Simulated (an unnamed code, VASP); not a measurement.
**Two plane-wave programs on NiO**

```xyz
4
Lattice="-2.1229 -2.1229 4.2491 -4.2491 -2.1229 2.1229 -2.1229 -4.2491 2.1229" Properties=species:S:1:pos:R:3 pbc="T T T"
Ni    0.0000    0.0000    0.0000
Ni   -4.2474   -4.2474    4.2474
O     2.1254    2.1254    2.1271
O    -2.1220   -2.1220    6.3746
```

Alike in both runs: functional PBE; k mesh 10 × 10 × 10; occupations gaussian, width 0.05 eV; collinear spin; Hubbard terms Ni d U = 6.2 eV.

The unnamed code relaxed the structure, and its values are those at the end. VASP's run is a single point on that final structure, the one shown.

```csv
,VASP,unnamed code
version,VASP 6.6.1,unnamed code
potentials or method,"VASP PAW PBE potentials, release 64 (Ni, O)","scalar-relativistic, plane waves, PAW"
plane-wave cutoff (eV),600,420
valence electrons in the cell,32,48
```

```tsv
	VASP	unnamed code	unnamed code less VASP
gap on the k mesh at the Fermi level (eV)	3.04	2.77	-0.270
least direct gap on the mesh (eV)	3.70	3.53	-0.170
pressure (GPa)	-8.2	0.0	+8.23
net moment per atom (μB)	0.00	0.00	0.000
size of the moment on the site where the two differ most (μB)	1.76	1.69	-0.074
```

Site moments also hang on the region over which each program counts them. The programs project onto different local orbitals, so the same U acts differently, and such runs can settle in different states. VASP's potentials hold 32 valence electrons a cell and the unnamed code's 48, so a difference there can come from the potentials and not from the codes.

Time and hardware:

- unnamed code: 28 s of wall time on 4 threads of an Arm Neoverse V1, started by `dft run input.yaml --threads 4 --pin off --max-ram 10240MiB --backend cpu --events-out ev --progress --plain --runs-dir out`.

Each run was timed once on a host shared with other jobs, which can slow it. The unnamed code's time covers its whole relaxation, of 6 steps. The unnamed code was a development build. These times show the scale of the cost.
